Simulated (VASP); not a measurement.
# Al32HNO47 (a cell with a defect) in VASP: single point with r2SCAN

Aim: the single point of Al32HNO47 (a cell with a defect) with r2SCAN.

Everything below comes from runs of VASP 6.6.1. Logs are shortened: lines on timing, memory, paths and dates and some standing lists are left out, and cuts for length are marked.

**1. The cell of the first run**

The cell holds a defect, 81 atoms: a = 10.361 Å, b = 10.361 Å, c = 10.361 Å, α = 55.29°, β = 55.29°, γ = 55.29°.

**2. Single point, r2SCAN, collinear spin**

Input file POSCAR:

```
Al32HNO47
1.0
    4.8078835245      2.7758328471      8.7484141875
   -4.8078835245      2.7758328471      8.7484141875
    0.0000000000     -5.5516656942      8.7484141875
Al O N H
32 47 1 1
Direct
    0.3251387959      0.3231205758      0.3254517792
    0.4228764152      0.4303261400      0.4273549705
    0.0735717455      0.0744597821      0.0760434025
    0.1780703263      0.1753526088      0.1770476501
    0.3257421274      0.3226646603      0.8245216225
    0.4268611502      0.4255145447      0.9272727153
    0.0761356559      0.0732423245      0.5751894845
    0.1758444447      0.1756897059      0.6788244633
    0.3242632896      0.8241255686      0.3256820302
    0.4275026743      0.9258197190      0.4272256435
    0.0757724148      0.5746806744      0.0743534405
    0.1766245994      0.6763196695      0.1782122347
    0.3243032930      0.8229003651      0.8257959238
    0.4252909919      0.9242517888      0.9308038474
    0.0733707542      0.5738921605      0.5766849011
    0.1771636086      0.6757696435      0.6777009230
    0.8314509224      0.3308431736      0.3231231316
    0.9288889630      0.4273067975      0.4293909625
    0.5750201452      0.0732153175      0.0732004314
    0.6754599844      0.1750446859      0.1756173416
    0.8247266653      0.3236132633      0.8259215596
    0.9268039902      0.4262947974      0.9281352825
    0.5671460850      0.0710891955      0.5836226898
    0.6809950200      0.1743211118      0.6717376143
    0.8243252001      0.8239836373      0.3256046728
    0.9271438148      0.9255541356      0.4285190025
    0.5748560724      0.5733801971      0.0756213819
    0.6765688427      0.6772047143      0.1767395528
    0.8248400945      0.8231167507      0.8258432418
    0.9270475830      0.9261923520      0.9268494212
    0.5750166712      0.5731752218      0.5749756474
    0.6769093957      0.6750784952      0.6780866406
    0.2233784426      0.0280346350      0.3761518811
    0.4724740879      0.1248280680      0.2785626047
    0.0318521907      0.3754192629      0.2222463111
    0.3763558510      0.2216217719      0.0284659619
    0.1265189461      0.2782214363      0.4734901762
    0.2790645553      0.4716899062      0.1263003168
    0.2216860782      0.0274204174      0.8776895897
    0.4709451410      0.1223506301      0.7822518737
    0.0282262736      0.3747885601      0.7242781507
    0.3728582011      0.2206035926      0.5307571500
    0.1258065908      0.2779890179      0.9734108276
    0.2773872576      0.4720849355      0.6273471672
    0.2220674853      0.5285943333      0.3770787293
    0.4713762927      0.6276172700      0.2777996205
    0.0281310872      0.8756347680      0.2240578331
    0.3752165915      0.7213250518      0.0305964527
    0.1257799874      0.7779862849      0.4736568077
    0.2781755655      0.9717518097      0.1274544182
    0.2235697400      0.5277086987      0.8759905357
    0.4726489513      0.6237771254      0.7797071368
    0.0298032705      0.8747143310      0.7229676102
    0.3763780836      0.7212208238      0.5290747124
    0.1256258490      0.7780530283      0.9734735266
    0.2790253366      0.9707670604      0.6267129829
    0.7201827388      0.0276026227      0.3777362273
    0.9727969538      0.1259569724      0.2802394572
    0.5280252733      0.3751154254      0.2208375127
    0.8744901569      0.2216960142      0.0309533267
    0.7806382612      0.4736851709      0.1251375186
    0.7233843615      0.0281220554      0.8745527980
    0.9729772848      0.1247640573      0.7801507029
    0.5304799382      0.3734597012      0.7199079249
    0.8792713553      0.2227401774      0.5294534038
    0.6261414819      0.2774738348      0.9717799930
    0.7790094343      0.4719232818      0.6273015083
    0.7255825357      0.5314767740      0.3745058617
    0.9736631138      0.6255233023      0.2797426328
    0.5290499764      0.8752939049      0.2226435971
    0.8762979828      0.7221054827      0.0292581360
    0.6256219873      0.7780941650      0.4736999757
    0.7789289167      0.9714276399      0.1260616646
    0.7223832871      0.5278863063      0.8770117228
    0.9726928639      0.6246611891      0.7800146774
    0.5274612992      0.8723796891      0.7257936472
    0.8753714560      0.7215345663      0.5301092644
    0.6255882465      0.7781735992      0.9732777764
    0.7799012511      0.9680213758      0.6280930962
    0.6288923296      0.2791344221      0.4643694214
    0.6866338786      0.2266744919      0.3759779865
```

Input file INCAR.step1:

```
PREC = Accurate
ENCUT = 520
ISMEAR = -1
SIGMA = 0.01
LREAL = Auto
LASPH = T
NELM = 150
ISPIN = 2
MAGMOM = 0.01 0 0.01 0.01 0.01 0.01 0 0 0 0.01 0.01 0.01 0.01 0 0.01 0.01 0 0.01 0.01 0.01 0.01 0 0 0 0.01 0.01 0.01 0.01 0 0.01 0.01 0.01 0.01 0.01 0.01 0.01 0.01 0.01 0.01 0.01 0.01 0.01 0.01 0.01 0.01 0.01 0.01 0.01 0.01 0.01 0.01 0.01 0.01 0.01 0.01 0.01 0.01 0.01 0.01 0.01 0.01 0.01 0.01 0.01 0.01 0.01 0.01 0.01 0.01 0.01 0.01 0.01 0.01 0.01 0.01 0.01 0.01 0.01 0.01 0 0
NUPDOWN = 1.0
NBANDS = 242
NELECT = 385.0
GGA = PE
ALGO = Normal
EDIFF = 1E-4
LWAVE = T
LCHARG = F
```

Input file INCAR.step2:

```
PREC = Accurate
ENCUT = 520
EDIFF = 1E-6
ISMEAR = -1
SIGMA = 0.01
LREAL = Auto
LASPH = T
NELM = 150
ALGO = Normal
ISIF = 2
LWAVE = F
LCHARG = T
ISPIN = 2
MAGMOM = 0.01 0 0.01 0.01 0.01 0.01 0 0 0 0.01 0.01 0.01 0.01 0 0.01 0.01 0 0.01 0.01 0.01 0.01 0 0 0 0.01 0.01 0.01 0.01 0 0.01 0.01 0.01 0.01 0.01 0.01 0.01 0.01 0.01 0.01 0.01 0.01 0.01 0.01 0.01 0.01 0.01 0.01 0.01 0.01 0.01 0.01 0.01 0.01 0.01 0.01 0.01 0.01 0.01 0.01 0.01 0.01 0.01 0.01 0.01 0.01 0.01 0.01 0.01 0.01 0.01 0.01 0.01 0.01 0.01 0.01 0.01 0.01 0.01 0.01 0 0
LORBIT = 11
NUPDOWN = 1.0
METAGGA = R2SCAN
LMIXTAU = T
LELF = T
LVHAR = T
NBANDS = 242
NELECT = 385.0
ISTART = 1
```

Input file KPOINTS:

```
Automatic mesh
0
Gamma
  1 1 1
```

Potentials or basis: VASP PAW PBE potentials, release 64 (Al, O, N, H).

Started as:

```bash
$ cat potpaw_PBE.64/Al/POTCAR potpaw_PBE.64/O/POTCAR potpaw_PBE.64/N/POTCAR potpaw_PBE.64/H/POTCAR > POTCAR
$ cp INCAR.step1 INCAR
$ mpirun -np 1 vasp_gam > vasp.out
$ cp INCAR.step2 INCAR
$ mpirun -np 1 vasp_gam > vasp.out
```

OUTCAR:

```text
PREC = Accurate
   ENCUT = 520
   EDIFF = 1E-6
   ISMEAR = -1
   LREAL = Auto
   LASPH = T
   NELM = 150
   ISIF = 2
   ISPIN = 2
   LORBIT = 11
   NUPDOWN = 1.0
   METAGGA = R2SCAN
   NELECT = 385.0
   ISTART = 1

 ion  position               nearest neighbor table
   1  0.325  0.323  0.325-  37 1.87  34 1.87  38 1.88  59 1.98  42 1.98  45 2.00   2 2.68  20 2.81
                            12 2.83   8 2.83  18 3.23  10 3.25   6 3.25
   2  0.423  0.430  0.427-  44 1.86  46 1.87  80 1.90  45 1.96  59 2.03  42 2.03   1 2.68  15 2.80
                            27 2.82  23 2.88   9 3.22   5 3.24  17 3.35
   3  0.074  0.074  0.076-  47 1.87  60 1.87  39 1.87  43 1.99  50 2.00  58 2.00   4 2.68  22 2.82
                            14 2.82  26 2.82   8 3.25  12 3.25  20 3.26
   4  0.178  0.175  0.177-  36 1.87  33 1.87  35 1.88  50 1.98  58 1.99  43 1.99   3 2.68  17 2.79
                             9 2.81   5 2.82  19 3.24   7 3.25  11 3.26
   5  0.326  0.323  0.825-  40 1.87  44 1.87  43 1.88  36 1.99  64 1.99  51 2.00   6 2.68   4 2.82
                            16 2.83  24 2.85   2 3.24  14 3.25  22 3.26
   6  0.427  0.426  0.927-  52 1.87  66 1.87  38 1.88  51 1.98  36 1.99  64 2.02   5 2.68  11 2.81
                            19 2.82  31 2.82  13 3.25  21 3.25   1 3.25
   7  0.076  0.073  0.575-  65 1.86  33 1.87  53 1.87  56 1.98  37 2.00  63 2.00   8 2.68  10 2.81
                            30 2.82  18 2.83  24 3.24  16 3.25   4 3.25
   8  0.176  0.176  0.679-  42 1.85  41 1.87  39 1.87  63 1.98  37 1.99  56 2.00   7 2.68  21 2.81
                            13 2.82   1 2.83  23 3.20   3 3.25  15 3.25
   9  0.324  0.824  0.326-  46 1.86  50 1.87  49 1.87  33 1.99  54 1.99  70 1.99  10 2.68   4 2.81
                            16 2.82  28 2.82   2 3.22  14 3.23  26 3.24
  10  0.428  0.926  0.427-  72 1.87  34 1.87  56 1.87  33 1.99  70 1.99  54 2.00   9 2.68   7 2.81
                            31 2.82  19 2.83  25 3.24   1 3.25  13 3.25
  11  0.076  0.575  0.074-  35 1.87  51 1.87  71 1.87  55 1.98  38 1.99  69 2.00  12 2.68   6 2.81
                            30 2.82  18 2.84  16 3.24  28 3.26   4 3.26
  12  0.177  0.676  0.178-  48 1.87  45 1.87  47 1.88  69 1.98  55 2.00  38 2.00  11 2.68  13 2.82
                            25 2.82   1 2.83   3 3.25  27 3.25  15 3.25
  13  0.324  0.823  0.826-  55 1.87  56 1.87  52 1.88  76 1.98  48 2.00  39 2.00  14 2.69  12 2.82
                            32 2.82   8 2.82  30 3.25   6 3.25  10 3.25
  14  0.425  0.924  0.931-  50 1.86  40 1.87  78 1.87  48 1.98  39 2.00  76 2.00  13 2.69  23 2.78
                            27 2.81   3 2.82   9 3.23   5 3.25  29 3.26
  15  0.073  0.574  0.577-  77 1.87  41 1.87  45 1.88  75 1.98  44 1.99  49 2.00  16 2.68   2 2.80
                            22 2.81  26 2.81  32 3.24   8 3.25  12 3.25
  16  0.177  0.676  0.678-  51 1.87  53 1.87  54 1.87  44 1.99  49 1.99  75 1.99  15 2.68   9 2.82
                            29 2.82   5 2.83  11 3.24  31 3.25   7 3.25
  17  0.831  0.331  0.323-  61 1.89  58 1.91  35 1.92  80 1.93  68 1.95  65 1.98  81 1.99  18 2.63
                            28 2.79   4 2.79  24 2.81  22 3.26  26 3.33   2 3.35
  18  0.929  0.427  0.429-  37 1.86  67 1.86  69 1.86  65 1.99  68 2.00  35 2.02  17 2.63  31 2.83
                             7 2.83  11 2.84   1 3.23  21 3.23  25 3.23
  19  0.575  0.073  0.073-  70 1.87  36 1.87  62 1.87  66 1.99  73 2.00  34 2.00  20 2.67  30 2.82
                             6 2.82  10 2.83  28 3.23   4 3.24  24 3.28
  20  0.675  0.175  0.176-  60 1.88  59 1.88  57 1.89  34 1.97  73 1.97  66 1.98  19 2.67  21 2.81
                             1 2.81  25 2.82   3 3.26  27 3.26  23 3.33
  21  0.825  0.324  0.826-  67 1.87  66 1.87  63 1.87  41 1.99  74 1.99  60 1.99  22 2.69  20 2.81
                             8 2.81  32 2.81  18 3.23  30 3.25   6 3.25
  22  0.927  0.426  0.928-  61 1.86  75 1.87  43 1.87  41 1.99  74 1.99  60 2.00  21 2.69  15 2.81
                             3 2.82  27 2.82  29 3.24   5 3.26  17 3.26
  23  0.567  0.071  0.584-  76 1.84  42 1.87  57 1.92  40 1.95  81 2.01  79 2.03  80 2.05  24 2.67
                            14 2.78   2 2.88  26 2.88   8 3.20  32 3.24  20 3.33
  24  0.681  0.174  0.672-  65 1.88  64 1.89  62 1.89  79 1.98  80 2.02  40 2.03  23 2.67  17 2.81
                            29 2.82   5 2.85   7 3.24  31 3.26  19 3.28
  25  0.824  0.824  0.326-  69 1.87  72 1.87  73 1.88  57 1.99  47 1.99  77 1.99  26 2.69  20 2.82
                            12 2.82  32 2.82  18 3.23  10 3.24  30 3.26
[... 391 lines left out ...]
  ---------------------------------------------------
  free energy    TOTEN  =      -759.79640442 eV

  energy without entropy =     -759.79640442  energy(sigma->0) =     -759.79640442

 E-fermi :   6.0849     XC(G=0): -12.1189

 val. band max:       12.1900510463   @ k =   0.0000   0.0000   0.0000
 cond. band min:      12.2497512373   @ k =   0.0000   0.0000   0.0000
 fundamental gap:      0.0597001911
 Fermi energy:        12.4616277346

 spin component 1

 k-point     1 :       0.0000    0.0000    0.0000
  band No.  band energies     occupation
      1     -14.5479      1.00000
      2     -13.6225      1.00000
      3     -13.6036      1.00000
      4     -13.5038      1.00000
      5     -13.4908      1.00000
      6     -13.4815      1.00000
[... 196 lines left out ...]
    203      15.6324      0.00000
    204      15.7280      0.00000
 Fermi energy:         6.0849019614

 spin component 2

 k-point     1 :       0.0000    0.0000    0.0000
  band No.  band energies     occupation
      1     -14.5281      1.00000
      2     -13.6029      1.00000
      3     -13.5848      1.00000
      4     -13.4848      1.00000
      5     -13.4714      1.00000
      6     -13.4625      1.00000
[... 196 lines left out ...]
    203      15.6825      0.00000
    204      15.7742      0.00000
 [bands above 204 left out]

------------------------ aborting loop because EDIFF is reached ----------------------------------------

  FORCE on cell =-STRESS in cart. coord.  units (eV):
  Direction    XX          YY          ZZ          XY          YZ          ZX
  --------------------------------------------------------------------------------------
  -------------------------------------------------------------------------------------
  Total       -5.9819817     -5.5033038     -5.9811634     -0.5616458      2.3884314      1.3198812
  in kB      -13.6813145    -12.5865364    -13.6794430     -1.2845329      5.4625512      3.0186835
  external PRESSURE =     -13.3157646 kB  Pullay stress =       0.0000000 kB

 VOLUME and BASIS-vectors are now :
 -----------------------------------------------------------------------------
  energy-cutoff  :      520.00
  volume of cell :      700.53
      direct lattice vectors                 reciprocal lattice vectors
     4.807883525  2.775832847  8.748414187     0.103995864  0.060042040  0.038102144
    -4.807883525  2.775832847  8.748414187    -0.103995864  0.060042040  0.038102144
     0.000000000 -5.551665694  8.748414187     0.000000000 -0.120084080  0.038102144

 POSITION                                       TOTAL-FORCE (eV/Angst)
 -----------------------------------------------------------------------------------
      0.00970     -0.00734      8.51843         0.000826      0.001648      0.034387
     -0.03582     -0.00418     11.20285        -0.048337      0.012513     -0.057981
     -0.00427     -0.01126      1.96030         0.004628      0.001562      0.040117
      0.01307     -0.00187      4.64078         0.001032      0.004034     -0.037179
      0.01480     -2.77760     12.88579         0.003873     -0.003125      0.045379
      0.00647     -2.78186     15.56910        -0.002260     -0.006324     -0.039516
[... 73 lines left out ...]
      1.68160     -0.05749     12.00629         0.141182      0.085316     -0.173222
      2.21143      0.44789     11.27921        -0.148795     -0.125038      0.216649
 -----------------------------------------------------------------------------------
    total drift:                               -0.010488     -0.005969      0.059370

  FREE ENERGIE OF THE ION-ELECTRON SYSTEM (eV)
  ---------------------------------------------------
  free  energy   TOTEN  =      -759.7964044246 eV

  energy  without entropy=     -759.7964044246  energy(sigma->0) =     -759.79640442

 total charge

# of ion       s       p       d       tot
------------------------------------------
    1        0.305   0.388   0.000   0.693
    2        0.316   0.401   0.000   0.717
    3        0.306   0.386   0.000   0.692
    4        0.306   0.387   0.000   0.693
    5        0.305   0.386   0.000   0.691
    6        0.306   0.386   0.000   0.691
[... 73 lines left out ...]
   80        1.247   2.757   0.000   4.004
   81        0.631   0.105   0.000   0.736
--------------------------------------------------
tot         84.833 187.057   0.000 271.890

 magnetization (x)

# of ion       s       p       d       tot
------------------------------------------
    1        0.008   0.000   0.000   0.009
    2        0.006   0.000   0.000   0.006
    3        0.009   0.000   0.000   0.009
    4        0.009   0.000   0.000   0.009
    5        0.009   0.000   0.000   0.009
    6        0.009   0.000   0.000   0.009
[... 73 lines left out ...]
   80        0.007   0.001   0.000   0.008
   81        0.000   0.001   0.000   0.002
--------------------------------------------------
tot          0.573  -0.011   0.000   0.562
```

It took 29 min on 1 thread of Oxide Virtual Turin-like, shared host; peak memory 1.6 GiB.

What came out:

```yaml
Free_energy: -759.7964 eV
Largest_force: 0.291 eV/Å
Net_moment: 1.00 μB per cell
Valence_electrons_inside_the_program's_atomic_spheres: Al 0.69, 0.72, 0.70 (each value once); O 5.21, 5.22, 5.20 (each value once); N 4.00; H 0.74
```

Forces in eV/Å, atoms in the order of the input:
```
Al   0.001  0.002  0.034
Al  -0.048  0.013 -0.058
Al   0.005  0.002  0.040
Al   0.001  0.004 -0.037
Al   0.004 -0.003  0.045
Al  -0.002 -0.006 -0.040
Al  -0.005  0.005  0.040
Al  -0.008  0.006 -0.045
Al   0.002  0.001  0.040
Al  -0.005  0.004 -0.045
Al   0.009  0.000  0.043
Al   0.001 -0.001 -0.044
Al   0.006  0.001  0.039
Al  -0.004 -0.004 -0.039
Al   0.006  0.001  0.043
Al   0.002  0.002 -0.039
Al   0.014  0.018  0.032
Al   0.004 -0.005 -0.043
Al  -0.009  0.002  0.037
Al  -0.002  0.000 -0.053
Al  -0.001  0.002  0.034
Al   0.000  0.003 -0.036
Al   0.003  0.001  0.029
Al   0.009 -0.024  0.002
Al  -0.003 -0.002  0.043
Al   0.006 -0.003 -0.043
Al  -0.008 -0.002  0.033
Al   0.001  0.001 -0.036
Al  -0.006  0.005  0.036
Al   0.003  0.001 -0.037
Al  -0.004 -0.002  0.040
Al  -0.001 -0.002 -0.046
O    0.042 -0.002  0.000
O    0.026  0.032  0.008
O   -0.039 -0.045 -0.024
O   -0.015  0.033  0.000
O    0.014 -0.034  0.005
O   -0.039 -0.002 -0.001
O    0.034  0.003  0.001
O    0.023  0.024 -0.034
O   -0.019 -0.035 -0.001
O   -0.015  0.011 -0.015
O    0.015 -0.036 -0.004
O   -0.041  0.006 -0.005
O    0.042  0.000  0.011
O    0.015  0.026 -0.006
O   -0.020 -0.037  0.002
O   -0.022  0.036  0.007
O    0.015 -0.033 -0.001
O   -0.031  0.002  0.001
O    0.033  0.003  0.004
O    0.017  0.032  0.000
O   -0.016 -0.034  0.002
O   -0.019  0.034  0.001
O    0.020 -0.032 -0.005
O   -0.038 -0.002  0.001
O    0.056  0.005 -0.020
O    0.034  0.047  0.008
O   -0.023 -0.033 -0.003
O   -0.016  0.034 -0.004
O   -0.037  0.006  0.010
O    0.048 -0.012  0.003
O    0.022  0.035  0.004
O   -0.026 -0.032  0.007
O   -0.009  0.046 -0.005
O    0.021 -0.040  0.011
O   -0.033  0.007  0.010
O    0.054  0.000 -0.013
O    0.016  0.026  0.008
O   -0.016 -0.027  0.001
O   -0.021  0.037 -0.002
O    0.020 -0.030 -0.002
O   -0.042  0.001  0.003
O    0.037  0.001  0.004
O    0.014  0.031 -0.002
O   -0.030 -0.020  0.001
O   -0.014  0.028  0.002
O    0.021 -0.034  0.004
O   -0.022 -0.004  0.015
N    0.141  0.085 -0.173
H   -0.149 -0.125  0.217
```

Caveat: the k points lie up to 0.79 Å⁻¹ apart; the cell carries a net charge on a neutralising background, which shifts energy and pressure; the cell is charged against a uniform background, so pressure and absolute levels hang on convention; the PAW data sets were made with another functional, which shifts forces and pressure a little; the total moment is fixed, so each spin has its own Fermi level and the state may be an excited one.
